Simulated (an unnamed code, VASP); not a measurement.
Two plane-wave programs on Rh

```
CELL_PARAMETERS angstrom
2.21881 0.00000 0.00000
-1.10941 2.42782 0.00000
0.00000 0.00000 9.62024
ATOMIC_POSITIONS crystal
Rh 0.00000 0.00000 0.00000
Rh 0.33333 0.66667 0.25000
Rh 0.00000 0.00000 0.50000
Rh 0.66667 0.33333 0.75000
```

Change from the starting cell: strain +e along x and -e along y -0.1100, strain +e along z and -e/2 along x and y +0.1100.

Alike in both runs: task single point; functional LDA; k mesh 18 × 18 × 6; occupations gaussian, width 0.15 eV; no spin polarisation.

|  | VASP | unnamed code |
| --- | --- | --- |
| version | VASP 6.6.1 | unnamed code |
| potentials or method | VASP PAW LDA potentials, release 64 (Rh_pv), cutoff 520 eV | scalar-relativistic, plane waves, PAW |
| valence electrons in the cell | 60 | 68 |

```csv
,VASP,unnamed code,unnamed code less VASP
gap on the k mesh at the Fermi level (eV),none,none,-
pressure (GPa),41.4,40.1,-1.30
"traceless stress, the component that is largest in VASP (GPa)",92.87,91.71,-1.165
rms of the force components (eV/Å),0.143,0.139,-0.0037
```

LDA's correlation is that of Perdew and Zunger in VASP and of Perdew and Wang (1992) in the unnamed code. Atom by atom the forces differ by 0.004 eV/Å (rms over components). A gap of «none» marks a metal or a gap that the smearing closes. Both programs put the cell under a high pressure, so it lies far from rest at this level. VASP's potentials hold 60 valence electrons a cell and the unnamed code's 68, so a difference there can come from the potentials and not from the codes.

Cost of the runs:

|  | VASP | unnamed code |
| --- | --- | --- |
| wall time | not given | 32 s |
| run on | 1 core | 2 threads |
| processor | virtual AMD Turin | Arm Neoverse N1 |
| launch command | `mpirun -np 1 vasp_std > vasp.out` | `dft run input.yaml --threads 2 --pin off --max-ram 4096MiB --backend cpu --events-out ev --progress --plain --runs-dir out` |

Each time is that of a single run on a host shared with other jobs, which can slow it. A run may also have computed things that aren't shown. The unnamed code was a development build.
